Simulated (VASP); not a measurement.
# Mg2Ge (Fm-3m) in VASP: elastic constants with r2SCAN

Aim: the elastic constants of Mg2Ge with r2SCAN.

Program: VASP 6.6.1. These are calculated values, not measurements. Logs are shortened: lines on timing, memory, paths and dates and some standing lists are left out, and cuts for length are marked.

### 1 The cell of the first run

The structure is cubic, space group Fm-3m (No. 225). The conventional cell has a = 6.234 Å, b = 6.234 Å, c = 6.234 Å, α = 90.00°, β = 90.00°, γ = 90.00°. Mg (site symmetry -43m) has 4 Ge at 2.70 Å and 6 Mg at 3.12 Å within 3.6 Å. Ge (site symmetry m-3m) has 8 Mg at 2.70 Å within 3.6 Å.

### 2 Elastic constants, r2SCAN

INCAR

```
SYSTEM = Mg2Ge
PREC = Accurate
ENCUT = 660
EDIFF = 1E-8
ISMEAR = 0
SIGMA = 0.01
LREAL = .FALSE.
LASPH = .TRUE.
NELM = 120
ALGO = Normal
ISIF = 3
LWAVE = .FALSE.
LCHARG = .FALSE.
METAGGA = R2SCAN
LMIXTAU = .TRUE.
NBANDS = 16
IBRION = 6
NFREE = 2
POTIM = 0.015
NSW = 1
GGA_COMPAT = .FALSE.
```

KPOINTS

```
Automatic mesh
0
G
  6 6 6
  0 0 0
```

POSCAR

```
Mg2Ge
1.0
    0.0000000000      3.1169381148      3.1169381148
    3.1169381148      0.0000000000      3.1169381148
    3.1169381148      3.1169381148      0.0000000000
Mg Ge
2 1
Direct
    0.2500000000      0.2500000000      0.2500000000
    0.7500000000      0.7500000000      0.7500000000
    0.0000000000      0.0000000000      0.0000000000
```

Potentials or basis: VASP PAW PBE potentials, release 64 (Mg, Ge_d).

Command:

```sh
$ cat potpaw_PBE.64/Mg/POTCAR potpaw_PBE.64/Ge_d/POTCAR > POTCAR
$ mpirun -np 1 vasp_std > vasp.out
```

OUTCAR:

```text
SYSTEM = Mg2Ge
   PREC = Accurate
   ENCUT = 660
   EDIFF = 1E-8
   ISMEAR = 0
   LREAL = .FALSE.
   LASPH = .TRUE.
   NELM = 120
   ISIF = 3
   METAGGA = R2SCAN
   IBRION = 6
   NFREE = 2
   POTIM = 0.015
   NSW = 1

 ion  position               nearest neighbor table
   1  0.250  0.250  0.250-   3 2.70   3 2.70   3 2.70   3 2.70   2 3.12   2 3.12   2 3.12   2 3.12
                             2 3.12   2 3.12
   2  0.750  0.750  0.750-   3 2.70   3 2.70   3 2.70   3 2.70   1 3.12   1 3.12   1 3.12   1 3.12
                             1 3.12   1 3.12
   3  0.000  0.000  0.000-   2 2.70   2 2.70   2 2.70   1 2.70   2 2.70   1 2.70   1 2.70   1 2.70

  LATTYP: Found a face centered cubic cell.
 ALAT       =     6.2338762296

  Lattice vectors:

 A1 = (   0.0000000000,   3.1169381148,   3.1169381148)
 A2 = (   3.1169381148,   0.0000000000,   3.1169381148)
 A3 = (   3.1169381148,   3.1169381148,   0.0000000000)

Analysis of symmetry for initial positions (statically):
=====================================================================
 Subroutine PRICEL returns:
 Original cell was already a primitive cell.

 Routine SETGRP: Setting up the symmetry group for a
 face centered cubic supercell.

 Subroutine GETGRP returns: Found 48 space group operations
 (whereof 48 operations were pure point group operations)
 out of a pool of 48 trial point group operations.

The static configuration has the point symmetry O_h .

Analysis of symmetry for dynamics (positions and initial velocities):
=====================================================================
 Subroutine PRICEL returns:
 Original cell was already a primitive cell.

 Routine SETGRP: Setting up the symmetry group for a
 face centered cubic supercell.

 Subroutine GETGRP returns: Found 48 space group operations
 (whereof 48 operations were pure point group operations)
 out of a pool of 48 trial point group operations.

[... 790 lines left out ...]
      5     -20.2825      2.00000
      6      -4.7993      2.00000
[... 8 lines left out ...]
     15      10.6129      0.00000
     16      15.0915      0.00000

 [... further k-points ...]

------------------------ aborting loop because EDIFF is reached ----------------------------------------

  FORCE on cell =-STRESS in cart. coord.  units (eV):
  Direction    XX          YY          ZZ          XY          YZ          ZX
  --------------------------------------------------------------------------------------
  -------------------------------------------------------------------------------------
  Total        1.3949842      1.3962872      1.3962872     -0.0000000      0.0000000      0.0000000
  in kB       36.9033125     36.9377809     36.9377809     -0.0000000      0.0000000      0.0000000
  external PRESSURE =      36.9262915 kB  Pullay stress =       0.0000000 kB
[... 18 lines left out ...]
  FREE ENERGIE OF THE ION-ELECTRON SYSTEM (eV)
  ---------------------------------------------------
  free  energy   TOTEN  =       -23.1721898518 eV

  energy  without entropy=      -23.1721898518  energy(sigma->0) =      -23.17218985

 INTERNAL STRAIN TENSORS FROM STRAINED CELLS
 ============================================

 INTERNAL STRAIN TENSOR FOR ION    1 for displacements in x,y,z  (eV/Angst):
          X           Y           Z          XY          YZ          ZX
  --------------------------------------------------------------------------------
  x     0.00000    -0.00000    -0.00000    -0.00000    -2.28087     0.00000
  y     0.00000     0.00000     0.00000    -0.00000    -0.00000    -2.28090
  z     0.00000     0.00000     0.00000    -2.28081    -0.00000    -0.00000

 INTERNAL STRAIN TENSORS FROM DISPLACED ATOMS
 ============================================

 INTERNAL STRAIN TENSOR FOR ION    1 for displacements in x,y,z  (eV/Angst):
          X           Y           Z          XY          YZ          ZX
  --------------------------------------------------------------------------------
  x     0.00000     0.00000     0.00000     0.00000    -2.27211     0.00000
  y     0.00000     0.00000     0.00000     0.00000     0.00000    -2.27211
  z     0.00000     0.00000     0.00000    -2.27211     0.00000     0.00000

 INTERNAL STRAIN TENSOR FOR ION    3 for displacements in x,y,z  (eV/Angst):
          X           Y           Z          XY          YZ          ZX
  --------------------------------------------------------------------------------
  x     0.00000     0.00000     0.00000     0.00000     0.00000     0.00000
  y     0.00000     0.00000     0.00000     0.00000     0.00000     0.00000
  z     0.00000     0.00000     0.00000     0.00000     0.00000     0.00000

 Eigenvectors and eigenvalues of the dynamical matrix
 ----------------------------------------------------

   1 f  =    8.481144 THz    53.288601 2PiTHz  282.900524 cm-1    35.075179 meV
             X         Y         Z           dx          dy          dz
      1.558469  1.558469  1.558469     0.597423    0.338969    0.167886
      4.675407  4.675407  4.675407    -0.597423   -0.338969   -0.167886
      0.000000  0.000000  0.000000     0.000000   -0.000000    0.000000
[... 43 lines left out ...]
   9 f/i=    0.007105 THz     0.044644 2PiTHz    0.237007 cm-1     0.029385 meV
             X         Y         Z           dx          dy          dz
      1.558469  1.558469  1.558469     0.290615    0.338836   -0.027586
      4.675407  4.675407  4.675407     0.290615    0.338836   -0.027586
      0.000000  0.000000  0.000000     0.503302    0.586813   -0.047776

--------------------------------------------------------------------------------------------------------

 ELASTIC MODULI CONTR FROM IONIC RELAXATION (kBar)
 Direction    XX          YY          ZZ          XY          YZ          ZX
 --------------------------------------------------------------------------------
 XX           0.0000      0.0000      0.0000      0.0000      0.0000      0.0000
 YY           0.0000      0.0000      0.0000      0.0000      0.0000      0.0000
 ZZ           0.0000      0.0000      0.0000      0.0000      0.0000      0.0000
 XY           0.0000      0.0000      0.0000    -38.1840      0.0000      0.0000
 YZ           0.0000      0.0000      0.0000      0.0000    -38.1840     -0.0000
 ZX           0.0000      0.0000      0.0000      0.0000     -0.0000    -38.1840
 --------------------------------------------------------------------------------

 TOTAL ELASTIC MODULI (kBar)
 Direction    XX          YY          ZZ          XY          YZ          ZX
 --------------------------------------------------------------------------------
 XX        1417.6618    303.1005    303.1005     -0.0000     -0.0000     -0.0000
 YY         303.1005   1417.6618    303.1005      0.0000      0.0000     -0.0000
 ZZ         303.1005    303.1005   1417.6618      0.0000     -0.0000     -0.0000
 XY          -0.0000      0.0000      0.0000    566.3954      0.0000      0.0000
 YZ          -0.0000      0.0000     -0.0000      0.0000    566.3954     -0.0000
 ZX          -0.0000     -0.0000     -0.0000      0.0000     -0.0000    566.3954
 --------------------------------------------------------------------------------
```

OSZICAR:

```text
N       E                     dE             d eps       ncg     rms          rms(c)
DAV:   1     0.839172094197E+02    0.83917E+02   -0.10233E+04   528   0.227E+03
DAV:   2    -0.107548306734E+02   -0.94672E+02   -0.89591E+02   528   0.508E+02
DAV:   3    -0.245705885200E+02   -0.13816E+02   -0.13755E+02   648   0.103E+02
DAV:   4    -0.249800999151E+02   -0.40951E+00   -0.40943E+00   600   0.178E+01
[... 303 lines left out ...]
DAV:  10    -0.231721899871E+02   -0.76403E-07   -0.18218E-07  1048   0.413E-03    0.408E-04
DAV:  11    -0.231721898260E+02    0.16111E-06   -0.37401E-08  1080   0.179E-03    0.198E-04
DAV:  12    -0.231721898679E+02   -0.41894E-07   -0.89445E-09   904   0.926E-04    0.555E-05
DAV:  13    -0.231721898485E+02    0.19450E-07   -0.12509E-09   664   0.378E-04    0.515E-05
DAV:  14    -0.231721898518E+02   -0.33087E-08   -0.56576E-10   648   0.208E-04
  17 F= -.23172190E+02 E0= -.23172190E+02  d E =-.586071E-25
```

stdout:

```text
POSCAR found type information on POSCAR MgGe
 POSCAR found :  2 types and       3 ions
 scaLAPACK will be used
 -----------------------------------------------------------------------------
|                                                                             |
|                                                                             |
|     You enforced a specific xc type in the INCAR file but a different       |
|     I HOPE YOU KNOW WHAT YOU ARE DOING!                                     |
|                                                                             |
[... 33 lines left out ...]
 Finite differences progress:
 bond charge predicted
 Finite differences progress:
 bond charge predicted
 Finite differences progress:
 bond charge predicted
 Finite differences progress:
 bond charge predicted
 Finite differences progress:
 bond charge predicted
 Finite differences progress:
```

Wall time 38 min (1 thread of Intel Xeon 6975P-C (Granite Rapids), shared host); peak memory 0.36 GiB.

What came out:

| Item | Value |
| --- | --- |
| Elastic constants C11, C12, C44 | 145, 34, 57 GPa |
| Voigt bulk modulus | 71 GPa |
| Highest phonon frequency at Γ | 283 cm⁻¹ |

Phonon frequencies in cm⁻¹ (negative: imaginary):
```tsv
q point	frequencies
(0.000, 0.000, 0.000)	0 0 0 244 244 244 283 283 283
```

Elastic tensor in Voigt notation (GPa, in the Cartesian axes of the cell as first typed):
```
145  34  34   0   0   0
 34 145  34   0   0   0
 34  34 145   0   0   0
  0   0   0  57   0   0
  0   0   0   0  57   0
  0   0   0   0   0  57
```

Clamped-ion elastic tensor (GPa):
```
145  34  34   0   0   0
 34 145  34   0   0   0
 34  34 145   0   0   0
  0   0   0  60   0   0
  0   0   0   0  60   0
  0   0   0   0   0  60
```

Note on the elastic constants: the cell is under a pressure of 3.7 GPa, the mean of the first three numbers on OUTCAR's first "in kB" line. That line isn't among those quoted here. By the convention of its IBRION = 6 tables, VASP leaves the pressure out of the nine constants of the upper-left block (C11, C12, …, C33). The slopes of stress against strain, which give the moduli and decide stability, include it. So 3.7 GPa was added to those nine, and the others, such as C44, are unchanged. That makes C11 145 GPa in place of 142, and the Voigt bulk modulus 71 GPa in place of 67. The table in the OUTCAR excerpt is as VASP printed it.

Caveat: the cell is under stress, which shifts elastic constants; the PAW data sets were made with another functional, which shifts forces and pressure a little.
